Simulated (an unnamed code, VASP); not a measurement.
# MgO2 in VASP and in the unnamed code

```xyz
3
Lattice="1.5646 0.9033 3.3193 -1.5646 0.9033 3.3193 0.0000 -1.8067 3.3193" Properties=species:S:1:pos:R:3 pbc="T T T"
Mg    0.0000    0.0000    0.0000
O     0.0000    0.0000    4.2698
O     0.0000    0.0000    5.6881
```

Change from the starting cell: strain -0.025 along x and y, -0.050 along z, atoms carried along.

Alike in both runs: task single point; functional r2SCAN; k mesh 12 × 12 × 12; occupations gaussian, width 0.05 eV; no spin polarisation.

```csv
,VASP,unnamed code
version,VASP 6.6.1,unnamed code
potentials or method,"VASP PAW PBE potentials, release 64 (Mg_sv, O)","scalar-relativistic, plane waves, PAW"
plane-wave cutoff (eV),920,500
valence electrons in the cell,22,22
```

```csv
,VASP,unnamed code,unnamed code less VASP
gap on the k mesh at the Fermi level (eV),4.03,4.05,+0.024
least direct gap on the mesh (eV),4.05,4.07,+0.028
pressure (GPa),13.4,12.2,-1.17
"traceless stress, the component that is largest in VASP (GPa)",16.09,14.48,-1.613
rms of the force components (eV/Å),0.657,0.532,-0.1244
```

VASP's potentials were made for PBE, not for r2SCAN. Atom by atom the forces differ by 0.124 eV/Å (rms over components).

Time and hardware:

- unnamed code: 14 s of wall time on 1 thread of an AMD EPYC (Zen 3), started by `dft run input.yaml --threads 1 --pin off --max-ram 2560MiB --backend cpu --events-out ev --progress --plain --runs-dir out`.

Each time is that of a single run on a shared host, so it is rough. A run may also have computed things that aren't shown. The unnamed code was a development build. These times show the scale of the cost.
